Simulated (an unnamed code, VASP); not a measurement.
## BiB2Sb in VASP and in the unnamed code

Contents of POSCAR:

```
BiB2Sb
1.0
    3.7932038826      0.0000000000      0.0000000000
    0.0000000000      3.7932038826      0.0000000000
    0.0000000000      0.0000000000      5.3645596176
Sb B Bi
1 2 1
Direct
    0.0000000000      0.0000000000      0.0000000000
    0.0000000000      0.5000000000      0.7618180387
    0.5000000000      0.0000000000      0.2381819613
    0.5000000000      0.5000000000      0.5000000000
```

File INCAR.step1:

```
SYSTEM = BiB2Sb
PREC     = Accurate       ! precision mode
ENCUT    = 520            ! plane-wave cutoff, eV
ISMEAR   = 0              ! smearing method
SIGMA    = 0.01           ! smearing width, eV
LREAL    = .FALSE.        ! projectors in reciprocal space
LASPH    = .TRUE.         ! aspherical terms in the spheres
NELM     = 100            ! most SCF steps
NBANDS   = 21             ! bands
GGA      = PE             ! functional
ALGO     = Normal         ! electronic algorithm
EDIFF    = 1E-4           ! SCF threshold, eV
LWAVE    = .TRUE.         ! write WAVECAR
LCHARG   = .FALSE.        ! write CHGCAR
```

INCAR.step2

```
SYSTEM = BiB2Sb
PREC     = Accurate       ! precision mode
ENCUT    = 520            ! plane-wave cutoff, eV
EDIFF    = 1E-7           ! SCF threshold, eV
ISMEAR   = 0              ! smearing method
SIGMA    = 0.01           ! smearing width, eV
LREAL    = .FALSE.        ! projectors in reciprocal space
LASPH    = .TRUE.         ! aspherical terms in the spheres
NELM     = 100            ! most SCF steps
ALGO     = Normal         ! electronic algorithm
ISIF     = 2              ! what is computed and relaxed
LWAVE    = .FALSE.        ! write WAVECAR
LCHARG   = .TRUE.         ! write CHGCAR
METAGGA  = R2SCAN         ! meta-GGA
LMIXTAU  = .TRUE.       
LELF     = .TRUE.         ! ELF
LVHAR    = .TRUE.       
NBANDS   = 21             ! bands
ISTART   = 1
```

Contents of KPOINTS:

```
Automatic mesh
0
G
  6 6 6
  0 0 0
```

Input for the unnamed code:

```yaml
crystal:
  lattice:
    - [3.7932038826, 0.0, 0.0]
    - [0.0, 3.7932038826, 0.0]
    - [0.0, 0.0, 5.3645596176]
  atoms:
    - { symbol: Sb, position: [0.0, 0.0, 0.0] }
    - { symbol: B, position: [0.0, 0.5, 0.7618180387] }
    - { symbol: Bi, position: [0.5, 0.5, 0.5] }
    - { symbol: B, position: [0.5, 0.0, 0.2381819613] }
kpoints:
  mp_grid: { grid: [6, 6, 6] }
  band_path:
    path:
      - [0.0, 0.0, 0.0]
      - [0.0, 0.5, 0.0]
      - [0.5, 0.5, 0.0]
      - [0.0, 0.0, 0.5]
      - [0.0, 0.5, 0.5]
      - [0.5, 0.5, 0.5]
      - [0.0, 0.0, 0.2]
      - [0.0, 0.0, 0.05]
    npoints: 1
hamiltonian:
  xc: r2scan
scf:
  occupations: { method: fixed }
  n_extra_bands: 5
output:
  forces: true
  stress: true
  eigenvalues: true
```

Alike in both runs: task single point; functional r2SCAN; k mesh 6 × 6 × 6; no spin polarisation.

```csv
,VASP,unnamed code
version,VASP 6.6.1,unnamed code
potentials or method,"VASP PAW PBE potentials, release 64 (Sb, B, Bi_d)","plane waves, PAW"
plane-wave cutoff (eV),520,500
occupations,"gaussian, width 0.01 eV",fixed
valence electrons in the cell,26,36
```

|  | VASP | unnamed code | unnamed code less VASP |
| --- | --- | --- | --- |
| gap on the k mesh at the Fermi level (eV) | 0.76 | 0.75 | -0.001 |
| pressure (GPa) | 0.2 | 0.0 | -0.21 |
| rms of the force components (eV/Å) | 0.021 | 0.000 | -0.0206 |

VASP's potentials were made for PBE, not for r2SCAN. VASP's potentials hold 26 valence electrons a cell and the unnamed code's 36, so a difference there can come from the potentials and not from the codes.

Spin-orbit coupling is off throughout.
